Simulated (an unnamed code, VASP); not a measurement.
## Gd in VASP and in the unnamed code

```xyz
2
Lattice="3.6360 0.0000 0.0000 -1.8180 3.1489 0.0000 0.0000 0.0000 5.7826" Properties=species:S:1:pos:R:3 pbc="T T T"
Gd    0.0000    2.0992    1.4457
Gd    1.8180    1.0496    4.3369
```

Alike in both runs: task single point; functional PBE; k mesh 8 × 8 × 5; occupations fermi-dirac, width 0.025 eV; collinear spin.

|  | VASP | unnamed code |
| --- | --- | --- |
| version | VASP 6.6.1 | unnamed code |
| potentials or method | VASP PAW PBE potentials, release 64 (Gd) | PAW with the unnamed code's default frozen-core files, scalar-relativistic |
| plane-wave cutoff (eV) | 520 | 420 |
| valence electrons in the cell | 36 | 36 |

The unnamed code gave:

```
pressure (GPa)                                                : 0.6
traceless stress, the component that is largest in VASP (GPa) : 0.24
net moment per atom (μB)                                      : 7.61
size of the moment on the site where the two differ most (μB) : 7.34
```

Q: Estimate VASP's values.

A: Pressure (GPa): 0.5; traceless stress, the component that is largest in VASP (GPa): 0.22; net moment per atom (μB): 7.61; size of the moment on the site where the two differ most (μB): 6.99.

Site moments also hang on the region over which each program counts them.

Neither program's run includes spin-orbit coupling.

How long it took:

|  | VASP | unnamed code |
| --- | --- | --- |
| wall time | not given | 7.2 s |
| run on | 1 core | 2 threads |
| processor | Intel Xeon Platinum 8259CL (Skylake/Cascade Lake) | Arm Neoverse V1 |
| launch command | `mpirun -np 1 vasp_std > vasp.out` | `dft run input.yaml --threads 2 --pin off --max-ram 4096MiB --backend cpu --events-out ev --progress --plain --runs-dir out` |

Each time is that of a single run on a host shared with other jobs, which can slow it. A run may also have computed things that aren't shown. The unnamed code was a development build. These times show the scale of the cost.
